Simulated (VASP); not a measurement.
# Cu: single point with PBEsol

The system is Cu.

```xyz
1
Lattice="0.0000 1.7813 1.7813 1.7813 0.0000 1.7813 1.7813 1.7813 0.0000" Properties=species:S:1:pos:R:3 pbc="T T T"
Cu    0.0000    0.0000    0.0000
```

```
Program             : VASP 6.6.1
Task                : single point
Functional          : PBEsol
Potentials or basis : VASP PAW PBE potentials, release 64 (Cu)
Cutoff              : 600 eV
k mesh              : 20 × 20 × 20
Occupations         : gaussian, width 0.1 eV
Spin                : no spin polarisation
```

```yaml
Pressure: 0.9 GPa
Band_gap_on_the_k_mesh: zero (an odd number of electrons rules out a gap without spin polarisation)
```

Levels at points of the mesh, in eV from the Fermi level:
```csv
k point,band 3,band 4,band 5,band 6,band 7,band 8,band 9,band 10
"(0.00, 0.00, 0.00)",-3.13,-3.13,-2.24,-2.24,22.97,25.92,25.92,25.92
"(0.50, 0.00, 0.00)",-3.16,-1.63,-1.63,-1.14,4.00,21.44,22.74,22.74
"(0.50, 0.50, 0.00)",-1.65,-1.48,-1.48,1.46,7.44,13.41,13.41,18.04
```

Wall time 27 s on 1 thread of Intel Xeon 8481C, on a shared host, peak memory 0.16 GiB.

Caveat: the PAW data sets were made with another functional, which shifts forces and pressure a little.
